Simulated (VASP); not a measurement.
Here is a VASP 6.6.1 calculation.

File INCAR:

```
ALGO = Normal
EDIFF = 1E-6
ENCUT = 500
GGA = CA
GGA_COMPAT = False
ISIF = 2
ISMEAR = 0
LASPH = True
LCHARG = False
LREAL = False
LWAVE = False
NBANDS = 11
NELM = 120
PREC = Accurate
SIGMA = 0.1
```

The input KPOINTS:

```
k-points
0
Gamma
  18 18 18
```

File POSCAR:

```
Pd
1.0
    0.0000000000      1.9193171687      1.9193171687
    1.9193171687      0.0000000000      1.9193171687
    1.9193171687      1.9193171687      0.0000000000
Pd
1
Direct
    0.0000000000      0.0000000000      0.0000000000
```

Potentials or basis: VASP PAW LDA potentials, release 64 (Pd).

Launch:

```bash
$ cat potpaw_LDA.64/Pd/POTCAR > POTCAR
$ mpirun -np 1 vasp_std > vasp.out
```

**Question.** Predict the pressure.

**Answer.** 0.4 GPa.

**Question.** Predict the band gap on the k mesh.

**Answer.** Zero (bands 5 and 6 overlap by 1.71 eV).

Run time: the LDA single point behind this took 28 s of wall time on one MPI rank of Intel Xeon 8481C. The host was shared with other jobs.
